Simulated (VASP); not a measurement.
# Rh (Fm-3m) in VASP: further runs, part 2 of 2

VASP 6.6.1.

### 3 Single point, PBEsol

This run uses another cell than the first one, of 13.51 Å³/atom.

The input, INCAR:

```
SYSTEM = Rh
ALGO = Normal ; EDIFF = 1E-6
ENCUT = 500 ; GGA = PS
GGA_COMPAT = .FALSE. ; ISIF = 2
ISMEAR = -1 ; LASPH = .TRUE.
LCHARG = .FALSE. ; LREAL = .FALSE.
LWAVE = .FALSE. ; NBANDS = 14
NELM = 120 ; PREC = Accurate
SIGMA = 0.08
```

The input, KPOINTS:

```
k-points
0
G
  18 18 18
  0 0 0
```

The input, POSCAR:

```
Rh
1.0
    0.0000000000      1.8904322110      1.8904322110
    1.8904322110      0.0000000000      1.8904322110
    1.8904322110      1.8904322110      0.0000000000
Rh
1
Direct
    0.0000000000      0.0000000000      0.0000000000
```

Potentials or basis: VASP PAW PBE potentials, release 64 (Rh_pv).

The run is started by

```bash
> cat potpaw_PBE.64/Rh_pv/POTCAR > POTCAR
> mpirun -np 1 vasp_std > vasp.out
```

OUTCAR:

```text
SYSTEM = Rh
   EDIFF = 1E-6
   ENCUT = 500
   GGA = PS
   ISIF = 2
   ISMEAR = -1
   LASPH = .TRUE.
   LREAL = .FALSE.
   NELM = 120
   PREC = Accurate

 ion  position               nearest neighbor table
   1  0.000  0.000  0.000-

  LATTYP: Found a face centered cubic cell.
 ALAT       =     3.7808644220

  Lattice vectors:

 A1 = (   0.0000000000,   1.8904322110,   1.8904322110)
 A2 = (   1.8904322110,   0.0000000000,   1.8904322110)
 A3 = (   1.8904322110,   1.8904322110,   0.0000000000)

Analysis of symmetry for initial positions (statically):
=====================================================================
 Subroutine PRICEL returns:
 Original cell was already a primitive cell.

 Routine SETGRP: Setting up the symmetry group for a
 face centered cubic supercell.

 Subroutine GETGRP returns: Found 48 space group operations
 (whereof 48 operations were pure point group operations)
 out of a pool of 48 trial point group operations.

The static configuration has the point symmetry O_h .

Analysis of symmetry for dynamics (positions and initial velocities):
=====================================================================
 Subroutine PRICEL returns:
 Original cell was already a primitive cell.

 Routine SETGRP: Setting up the symmetry group for a
 face centered cubic supercell.

 Subroutine GETGRP returns: Found 48 space group operations
 (whereof 48 operations were pure point group operations)
 out of a pool of 48 trial point group operations.

The dynamic configuration has the point symmetry O_h .

 Subroutine INISYM returns: Found 48 space group operations
 (whereof 48 operations are pure point group operations),
 and found     1 'primitive' translations

----------------------------------------------------------------------------------------

                                     Primitive cell

  volume of cell :      13.5118

  direct lattice vectors                    reciprocal lattice vectors
     0.000000000  1.890432211  1.890432211    -0.264489780  0.264489780  0.264489780
     1.890432211  0.000000000  1.890432211     0.264489780 -0.264489780  0.264489780
     1.890432211  1.890432211  0.000000000     0.264489780  0.264489780 -0.264489780

  length of vectors
     2.673474872  2.673474872  2.673474872     0.458109737  0.458109737  0.458109737

  position of ions in fractional coordinates (direct lattice)
     0.000000000  0.000000000  0.000000000

  ion indices of the primitive-cell ions
   primitive index   ion index
                 1           1

----------------------------------------------------------------------------------------

 KPOINTS: k-points

Automatic generation of k-mesh.
 Grid dimensions read from file:
 generate k-points for:   18   18   18

 Generating k-lattice:

  Cartesian coordinates                     Fractional coordinates (reciprocal lattice)
    -0.014693877  0.014693877  0.014693877     0.055555556  0.000000000  0.000000000
     0.014693877 -0.014693877  0.014693877     0.000000000  0.055555556  0.000000000
     0.014693877  0.014693877 -0.014693877     0.000000000  0.000000000  0.055555556

  Length of vectors
     0.025450541  0.025450541  0.025450541

  Shift w.r.t. Gamma in fractional coordinates (k-lattice)
     0.000000000  0.000000000  0.000000000

 Subroutine IBZKPT returns following result:
 ===========================================

 Found    195 irreducible k-points:

 Following reciprocal coordinates:
            Coordinates               Weight
  0.000000  0.000000  0.000000      1.000000
  0.055556  0.000000  0.000000      8.000000
  0.111111  0.000000  0.000000      8.000000
  0.166667  0.000000  0.000000      8.000000
  0.222222  0.000000  0.000000      8.000000
  0.277778  0.000000  0.000000      8.000000
[... 16 lines left out ...]
 -0.277778  0.055556  0.000000     24.000000
 -0.222222  0.055556  0.000000     24.000000
 [... further k-points ...]
   k-points           NKPTS =    195   k-points in BZ     NKDIM =    195   number of bands    NBANDS=     14
   number of dos      NEDOS =    301   number of ions     NIONS =      1
   total plane-waves  NPLWV =   8000
   dimension x,y,z NGX =    20 NGY =   20 NGZ =   20
   dimension x,y,z NGXF=    40 NGYF=   40 NGZF=   40
   ions per type =               1
   NGX,Y,Z   is equivalent  to a cutoff of  12.44, 12.44, 12.44 a.u.
   NGXF,Y,Z  is equivalent  to a cutoff of  24.87, 24.87, 24.87 a.u.
 SYSTEM =  Rh
   PREC   = accura    normal or accurate (medium, high low for compatibility)
   ISTART =      0    job   : 0-new  1-cont  2-samecut
   ICHARG =      2    charge: 1-file 2-atom 10-const
   ISPIN  =      1    spin polarized calculation?
   LNONCOLLINEAR =      F non collinear calculations
   LSORBIT =      F    spin-orbit coupling
   LASPH  =      T    aspherical Exc in radial PAW
   ENCUT  =  500.0 eV  36.75 Ry    6.06 a.u.   4.87  4.87  4.87*2*pi/ulx,y,z
   NELM   =    120;   NELMIN=  2; NELMDL= -5     # of ELM steps
   EDIFF  = 0.1E-05   stopping-criterion for ELM
   LREAL  =      F    real-space projection
   EDIFFG = 0.1E-04   stopping-criterion for IOM
   NSW    =      0    number of steps for IOM
   IBRION =     -1    ionic relax: 0-MD 1-quasi-New 2-CG
   NFREE  =      0    steps in history (QN), initial steepest desc. (CG)
   ISIF   =      2    stress and relaxation
   ISYM   =      2    0-nonsym 1-usesym 2-fastsym
   POTIM  = 0.5000    time-step for ionic-motion
   TEBEG  =    0.0;   TEEND  =   0.0 temperature during run
   PSTRESS=    0.0 pullay stress
   NELECT =      15.0000    total number of electrons
   NUPDOWN=      -1.0000    fix difference up-down
   EMIN   =  10.00;   EMAX   =-10.00  energy-range for DOS
   EFERMI =   0.00;   METHOD = LEGACY
   ISMEAR =    -1;   SIGMA  =   0.08  broadening in eV -4-tet -1-fermi 0-gaus
   EFERMI_NEDOS =   21; number of points for ismear=-14 and -15
   IALGO  =     38    algorithm
   IMIX   =      4    mixing-type and parameters
     AMIX     =   0.40;   BMIX     =  1.00
     AMIX_MAG =   1.60;   BMIX_MAG =  1.00
  volume/ion in A,a.u.               =      13.51        91.18
  Fermi-wavevector in a.u.,A,eV,Ry     =   1.695121  3.203315 39.095478  2.873437
  Thomas-Fermi vector in A             =   2.776223
   LORBIT       =      0    0 simple, 1 ext, 2 COOP (PROOUT), +10 PAW based schemes
   GGA     = PS    functional components
   LHFCALC =     F    Hartree Fock is set to
   AEXX    =    0.0000 exact exchange contribution
   IVDW    =     0    specifies the selected vdW correction
   LEPSILON=     F    determine dielectric tensor
   LRPA    =     F    only Hartree local field effects (RPA)
 non-spin polarized calculation
  energy-cutoff  :      500.00
  volume of cell :       13.51
 maximum number of plane-waves:       351
   NGX =  9   NGY =  9   NGZ =  9

 number of electron      15.0000007 magnetization

 Free energy of the ion-electron system (eV)
  ---------------------------------------------------
  ext. energy  EPLUGINS =         0.00000000
  ---------------------------------------------------
  free energy    TOTEN  =        -8.15144469 eV

  energy without entropy =       -8.12448164  energy(sigma->0) =       -8.13796316

 E-fermi :  12.0749     XC(G=0): -14.3309

 val. band max:       12.0624206899   @ k =   0.3333   0.1111   0.0000
 cond. band min:      12.0767666904   @ k =  -0.2778   0.3333   0.1111
 fundamental gap:      0.0143460004
 Fermi energy:        12.0748529841

 k-point     1 :       0.0000    0.0000    0.0000
  band No.  band energies     occupation
      1     -34.2901      2.00000
      2     -34.2901      2.00000
      3     -34.2901      2.00000
      4       3.8933      2.00000
      5       8.8955      2.00000
      6       8.8955      2.00000
      7       8.8955      2.00000
      8      11.0660      1.99999
      9      11.0660      1.99999
     10      27.9972      0.00000
     11      32.3873      0.00000
     12      33.5466      0.00000
     13      33.5466      0.00000
     14      33.5466      0.00000
[... 375 lines left out ...]
 k-point    24 :      -0.2222    0.0556    0.0000
  band No.  band energies     occupation
      1     -34.6682      2.00000
      2     -34.3670      2.00000
      3     -34.3329      2.00000
      4       5.7543      2.00000
      5       8.5348      2.00000
      6       9.3000      2.00000
      7       9.3549      2.00000
      8      10.8588      2.00000
      9      11.5632      1.99667
     10      27.6041      0.00000
     11      29.7961      0.00000
     12      32.3889      0.00000
     13      35.1231      0.00000
     14      36.9528      0.00000

 [... further k-points ...]

------------------------ aborting loop because EDIFF is reached ----------------------------------------

  FORCE on cell =-STRESS in cart. coord.  units (eV):
  Direction    XX          YY          ZZ          XY          YZ          ZX
  --------------------------------------------------------------------------------------
  -------------------------------------------------------------------------------------
  Total       -0.0027944     -0.0027944     -0.0027944      0.0000000     -0.0000000      0.0000000
  in kB       -0.3313499     -0.3313499     -0.3313499      0.0000000     -0.0000000      0.0000000
  external PRESSURE =      -0.3313499 kB  Pullay stress =       0.0000000 kB

 VOLUME and BASIS-vectors are now :
 -----------------------------------------------------------------------------
  energy-cutoff  :      500.00
  volume of cell :       13.51
      direct lattice vectors                 reciprocal lattice vectors
     0.000000000  1.890432211  1.890432211    -0.264489780  0.264489780  0.264489780
     1.890432211  0.000000000  1.890432211     0.264489780 -0.264489780  0.264489780
     1.890432211  1.890432211  0.000000000     0.264489780  0.264489780 -0.264489780

 POSITION                                       TOTAL-FORCE (eV/Angst)
 -----------------------------------------------------------------------------------
      0.00000      0.00000      0.00000        -0.000000     -0.000000      0.000000
 -----------------------------------------------------------------------------------
    total drift:                                0.000000      0.000000      0.000000

  FREE ENERGIE OF THE ION-ELECTRON SYSTEM (eV)
  ---------------------------------------------------
  free  energy   TOTEN  =        -8.1514446881 eV

  energy  without entropy=       -8.1244816362  energy(sigma->0) =       -8.13796316
```

OSZICAR:

```text
N       E                     dE             d eps       ncg     rms          rms(c)
DAV:   1     0.115739551031E+03    0.11574E+03   -0.85437E+03  5518   0.112E+03
DAV:   2    -0.726032935071E+01   -0.12300E+03   -0.11750E+03  6108   0.334E+02
DAV:   3    -0.877869796620E+01   -0.15184E+01   -0.15158E+01  6522   0.408E+01
DAV:   4    -0.878414393186E+01   -0.54460E-02   -0.54457E-02  6240   0.252E+00
DAV:   5    -0.878418917613E+01   -0.45244E-04   -0.45245E-04  6354   0.203E-01    0.115E+01
DAV:   6    -0.817880531115E+01    0.60538E+00   -0.98582E-01  5760   0.139E+01    0.364E+00
DAV:   7    -0.815638733290E+01    0.22418E-01   -0.22800E-02  6264   0.184E+00    0.165E+00
DAV:   8    -0.815169899394E+01    0.46883E-02   -0.48891E-03  5802   0.965E-01    0.251E-01
DAV:   9    -0.815143942586E+01    0.25957E-03   -0.22867E-04  5712   0.215E-01    0.266E-02
DAV:  10    -0.815144449924E+01   -0.50734E-05   -0.24803E-06  6256   0.179E-02    0.608E-03
DAV:  11    -0.815144468808E+01   -0.18883E-06   -0.54307E-07  2976   0.104E-02
   1 F= -.81514447E+01 E0= -.81379632E+01  d E =-.269631E-01
```

stdout:

```text
POSCAR found type information on POSCAR Rh
 POSCAR found :  1 types and       1 ions
 scaLAPACK will be used
 -----------------------------------------------------------------------------
|                                                                             |
|                                                                             |
|     You enforced a specific xc type in the INCAR file but a different       |
|     I HOPE YOU KNOW WHAT YOU ARE DOING!                                     |
|                                                                             |
 -----------------------------------------------------------------------------

 LDA part: xc-table for (Slater+PW92), standard interpolation
 POSCAR, INCAR and KPOINTS ok, starting setup
 FFT: planning ... GRIDC
 FFT: planning ... GRID_SOFT
 FFT: planning ... GRID
 WAVECAR not read
 entering main loop
```

It took 22 s on 1 thread of Intel Xeon 8481C, shared host; peak memory 0.15 GiB.

What came out:

```
Free energy            : -8.1514 eV
Pressure               : 0.0 GPa
Band gap on the k mesh : zero (an odd number of electrons rules out a gap without spin polarisation)
```

Caveat: the PAW data sets were made with another functional, which shifts forces and pressure a little.

### 4 Relaxation of cell and atoms, PBEsol, target pressure 52 GPa, at which the enthalpy is minimised

The input, INCAR:

```
SYSTEM = Rh
PREC = Accurate
ENCUT = 500
EDIFF = 1E-7
ISMEAR = -1
SIGMA = 0.08
LREAL = .FALSE.
LASPH = .TRUE.
NELM = 120
ALGO = Normal
ISIF = 3
LWAVE = .FALSE.
LCHARG = .FALSE.
GGA = PS
IBRION = 2
NSW = 60
EDIFFG = -0.005
PSTRESS = 520.0
GGA_COMPAT = .FALSE.
NELMIN = 4
```

The input, KPOINTS:

```
Automatic mesh
0
G
  18 18 18
  0 0 0
```

The input, POSCAR:

```
Rh
1.0
    0.0000000000      1.8115708869      1.8115708869
    1.8115708869      0.0000000000      1.8115708869
    1.8115708869      1.8115708869      0.0000000000
Rh
1
Direct
    0.0000000000      0.0000000000      0.0000000000
```

The run is started by

```bash
> cat potpaw_PBE.64/Rh_pv/POTCAR > POTCAR
> mpirun -np 1 vasp_std > vasp.out
```

Run time: 19 s. Hardware: 1 thread of Intel Xeon 8481C, shared host; peak memory 0.14 GiB.

The run converged. Its results:

```yaml
Free_energy: -7.9193 eV
Pressure_after_relaxing: 52.0 GPa
Band_gap_on_the_k_mesh: zero (an odd number of electrons rules out a gap without spin polarisation)
```

Final structure:
```yaml
crystal:
  lattice:
    - [0.00000, 1.81157, 1.81157]
    - [1.81157, 0.00000, 1.81157]
    - [1.81157, 1.81157, 0.00000]
  atoms:
    - { symbol: Rh, position: [0.00000, 0.00000, 0.00000] }
```

Levels at points of the mesh, in eV from the Fermi level:
```tsv
k point	band 3	band 4	band 5	band 6	band 7	band 8	band 9	band 10	band 11
(0.00, 0.00, 0.00)	-46.59	-9.16	-3.88	-3.88	-3.88	-1.23	-1.23	15.70	19.95
(0.50, 0.00, 0.00)	-46.76	-7.50	-3.99	-3.99	0.53	0.75	0.75	10.24	15.28
(0.50, 0.50, 0.00)	-47.03	-7.88	-7.44	0.73	1.28	1.28	3.43	14.10	14.10
```

Caveat: the cell is relaxed towards a set pressure, so the run minimises the enthalpy, not the energy; the PAW data sets were made with another functional, which shifts forces and pressure a little.

### 5 The runs side by side

```tsv
task	cell	gap on the mesh (eV)	pressure (GPa)
single point	a = 2.562 Å, angles 60.0°, 1 atom	none	52.0
single point	a = 2.673 Å, angles 60.0°, 1 atom	none	0.0
relaxation of cell and atoms	relaxed to 52 GPa from a = 2.562 Å, angles 60.0°, 1 atom	none	52.0
```

Alike in all rows: level PBEsol; potentials or basis VASP PAW PBE potentials, release 64 (Rh_pv); no spin polarisation; k mesh 18 × 18 × 18; cutoff (eV) 500; smearing fermi-dirac 0.08 eV.

Caveats: the PAW data sets were made with another functional, which shifts forces and pressure a little; the cell stands under pressure (at least some runs); the cell is relaxed towards a set pressure, so the run minimises the enthalpy, not the energy (at least some runs).

Absolute energies hang on the potentials; compare differences alone.
